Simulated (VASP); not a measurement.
# Si (Fd-3m) in VASP: a series of runs, part 2 of 2

VASP 6.6.1. Earlier steps stand in the parts before.

## (3) Single point, LDA

Contents of INCAR:

```
PREC     = Accurate       # precision mode
ENCUT    = 500            # plane-wave cutoff, eV
EDIFF    = 1E-6           # SCF threshold, eV
ISMEAR   = 0              # smearing method
SIGMA    = 0.02           # smearing width, eV
LREAL    = F              # projectors in reciprocal space
LASPH    = T              # aspherical terms in the spheres
NELM     = 120            # most SCF steps
ALGO     = Normal         # electronic algorithm
ISIF     = 2              # what is computed and relaxed
LWAVE    = F              # write WAVECAR
LCHARG   = F              # write CHGCAR
GGA      = CA             # functional
NBANDS   = 11             # bands
GGA_COMPAT= F
```

Contents of KPOINTS:

```
regular mesh
0
Gamma
  12 12 12
```

Contents of POSCAR:

```
Si
1.0
    0.0000000000      2.7009244566      2.7009244566
    2.7009244566      0.0000000000      2.7009244566
    2.7009244566      2.7009244566      0.0000000000
Si
2
Direct
    0.0000000000      0.0000000000      0.0000000000
    0.2500000000      0.2500000000      0.2500000000
```

Potentials or basis: VASP PAW LDA potentials, release 64 (Si).

Started as:

```
cat potpaw_LDA.64/Si/POTCAR > POTCAR
mpirun -np 1 vasp_std > vasp.out
```

OUTCAR:

```text
PREC = Accurate
   ENCUT = 500
   EDIFF = 1E-6
   ISMEAR = 0
   LREAL = F
   LASPH = T
   NELM = 120
   ISIF = 2
   GGA = CA

 ion  position               nearest neighbor table
   1  0.000  0.000  0.000-   2 2.34   2 2.34   2 2.34   2 2.34
   2  0.250  0.250  0.250-   1 2.34   1 2.34   1 2.34   1 2.34

  LATTYP: Found a face centered cubic cell.
 ALAT       =     5.4018489132

  Lattice vectors:

 A1 = (   0.0000000000,   2.7009244566,   2.7009244566)
 A2 = (   2.7009244566,   0.0000000000,   2.7009244566)
 A3 = (   2.7009244566,   2.7009244566,   0.0000000000)

Analysis of symmetry for initial positions (statically):
=====================================================================
 Subroutine PRICEL returns:
 Original cell was already a primitive cell.

 Routine SETGRP: Setting up the symmetry group for a
 face centered cubic supercell.

 Subroutine GETGRP returns: Found 48 space group operations
 (whereof 24 operations were pure point group operations)
 out of a pool of 48 trial point group operations.

The static configuration has the point symmetry T_d .
 The point group associated with its full space group is O_h .

Analysis of symmetry for dynamics (positions and initial velocities):
[... 164 lines left out ...]
 fundamental gap:      0.4419376424
 Fermi energy:         6.0939136296

 k-point     1 :       0.0000    0.0000    0.0000
  band No.  band energies     occupation
      1      -6.1332      2.00000
      2       5.9337      2.00000
      3       5.9337      2.00000
      4       5.9337      2.00000
      5       8.4647      0.00000
      6       8.4647      0.00000
      7       8.4647      0.00000
      8       9.3267      0.00000
      9      13.6698      0.00000
     10      13.6698      0.00000
     11      13.6796      0.00000
[... 309 lines left out ...]
 k-point    24 :      -0.4167    0.1667    0.0000
  band No.  band energies     occupation
      1      -3.4786      2.00000
      2      -0.9112      2.00000
      3       2.8883      2.00000
      4       4.3210      2.00000
      5       8.0422      0.00000
      6       9.9528      0.00000
      7      10.2910      0.00000
      8      13.8675      0.00000
      9      14.4249      0.00000
     10      14.7079      0.00000
     11      17.0310      0.00000

 [... further k-points ...]
[... 5 lines left out ...]
  --------------------------------------------------------------------------------------
  -------------------------------------------------------------------------------------
  Total        0.0127869      0.0127869      0.0127869     -0.0000000      0.0000000      0.0000000
  in kB        0.5198879      0.5198879      0.5198879     -0.0000000      0.0000000      0.0000000
  external PRESSURE =       0.5198879 kB  Pullay stress =       0.0000000 kB

 VOLUME and BASIS-vectors are now :
 -----------------------------------------------------------------------------
  energy-cutoff  :      500.00
  volume of cell :       39.41
      direct lattice vectors                 reciprocal lattice vectors
     0.000000000  2.700924457  2.700924457    -0.185121801  0.185121801  0.185121801
     2.700924457  0.000000000  2.700924457     0.185121801 -0.185121801  0.185121801
     2.700924457  2.700924457  0.000000000     0.185121801  0.185121801 -0.185121801

 POSITION                                       TOTAL-FORCE (eV/Angst)
 -----------------------------------------------------------------------------------
      0.00000      0.00000      0.00000         0.000000      0.000000      0.000000
      1.35046      1.35046      1.35046        -0.000000     -0.000000     -0.000000
 -----------------------------------------------------------------------------------
    total drift:                                0.000000      0.000000     -0.000000

  FREE ENERGIE OF THE ION-ELECTRON SYSTEM (eV)
  ---------------------------------------------------
  free  energy   TOTEN  =       -11.9197008393 eV

  energy  without entropy=      -11.9197008393  energy(sigma->0) =      -11.91970084
```

Wall time 35 s (1 thread of Intel Xeon 8259CL, shared host); peak memory 0.14 GiB.

What came out:

```
Free energy            : -11.9197 eV
Pressure               : 0.1 GPa
Band gap on the k mesh : 0.44 eV (least direct gap 2.53 eV)
```

A k mesh can miss the band edges.

## (4) Single point, LDA

Contents of INCAR:

```
SYSTEM = Si
ALGO = Normal
EDIFF = 1E-6
ENCUT = 500
GGA = CA
GGA_COMPAT = .False.
ISIF = 2
ISMEAR = 0
LASPH = .True.
LCHARG = .False.
LREAL = .False.
LWAVE = .False.
NBANDS = 11
NELM = 120
PREC = Accurate
SIGMA = 0.02
```

Contents of KPOINTS:

```
k-points
0
Gamma
  12 12 12
  0 0 0
```

POSCAR is that of step 3.

Started as:

```
cat potpaw_LDA.64/Si/POTCAR > POTCAR
mpirun -np 1 vasp_std > vasp.out
```

It took 34 s on 1 thread of Intel Xeon 8259CL, shared host; peak memory 0.14 GiB.

It converged, with:

- Free energy: -11.9197 eV
- Pressure: 0.1 GPa
- Band gap on the k mesh: 0.44 eV (least direct gap 2.53 eV)

Levels at points of the mesh, in eV from the valence-band top:
| k point | band 2 | band 3 | band 4 | band 5 | band 6 | band 7 |
| --- | --- | --- | --- | --- | --- | --- |
| (0.00, 0.00, 0.00) | 0.00 | 0.00 | 0.00 | 2.53 | 2.53 | 2.53 |
| (0.50, 0.00, 0.00) | -7.07 | -1.21 | -1.21 | 1.49 | 3.29 | 3.29 |
| (0.50, 0.50, 0.00) | -7.87 | -2.89 | -2.89 | 0.57 | 0.57 | 10.12 |

A k mesh can miss the band edges.

## (5) Relaxation of cell and atoms, LDA

Contents of INCAR:

```
ALGO = Normal
EDIFF = 1E-7
EDIFFG = -0.002
ENCUT = 500
GGA = CA
GGA_COMPAT = F
IBRION = 2
ISIF = 3
ISMEAR = 0
LASPH = T
LCHARG = F
LREAL = F
LWAVE = F
NELM = 120
NELMIN = 4
NSW = 100
PREC = Accurate
SIGMA = 0.02
```

Contents of KPOINTS:

```
k-points
0
Gamma
  12 12 12
```

POSCAR is that of step 4.

Started as:

```
cat potpaw_LDA.64/Si/POTCAR > POTCAR
mpirun -np 1 vasp_std > vasp.out
```

It took 44 s on 1 thread of Intel Xeon 8259CL, shared host; peak memory 0.14 GiB.

Results (log left out):

```
Free energy                           : -11.9197 eV
Relaxed volume                        : 19.71 Å³/atom
Relaxed cell                          : a = 3.820 Å, b = 3.820 Å, c = 3.820 Å, α = 60.00°, β = 60.00°, γ = 60.00°
Space group after relaxing (to 0.1 Å) : Fd-3m (No. 227)
Energy gained by relaxing             : 0.0 meV/atom
Ionic steps                           : 3
Pressure after relaxing               : 0.0 GPa
Band gap on the k mesh                : 0.44 eV (least direct gap 2.53 eV)
```

Final structure:
```
CELL_PARAMETERS angstrom
0.00000 2.70140 2.70140
2.70140 0.00000 2.70140
2.70140 2.70140 0.00000
ATOMIC_POSITIONS crystal
Si 0.00000 0.00000 0.00000
Si 0.25000 0.25000 0.25000
```

Levels at points of the mesh, in eV from the valence-band top:
```csv
k point,band 1,band 2,band 3,band 4,band 5,band 6,band 7,band 8
"(0.00, 0.00, 0.00)",-12.06,0.00,0.00,0.00,2.53,2.53,2.53,3.39
"(0.50, 0.00, 0.00)",-9.69,-7.06,-1.21,-1.21,1.48,3.29,3.29,7.54
"(0.50, 0.50, 0.00)",-7.86,-7.86,-2.89,-2.89,0.58,0.58,10.11,10.11
```

## (6) Summary

| task | cell | k mesh | gap on the mesh (eV) | pressure (GPa) |
| --- | --- | --- | --- | --- |
| single point | a = 3.820 Å, angles 60.0°, 2 atoms | 10 × 10 × 10 | 0.45 | 0.1 |
| single point | a = 3.820 Å, angles 60.0°, 2 atoms | 12 × 12 × 12 | 0.44 | 0.1 |
| relaxation of cell and atoms | relaxed from a = 3.820 Å, angles 60.0°, 2 atoms | 12 × 12 × 12 | 0.44 | 0.0 |

Alike in all rows: level LDA; potentials or basis VASP PAW LDA potentials, release 64 (Si); no spin polarisation; cutoff (eV) 500; smearing gaussian 0.02 eV.

Total energies depend on the potentials used, so only differences within one code and one set of settings carry meaning.
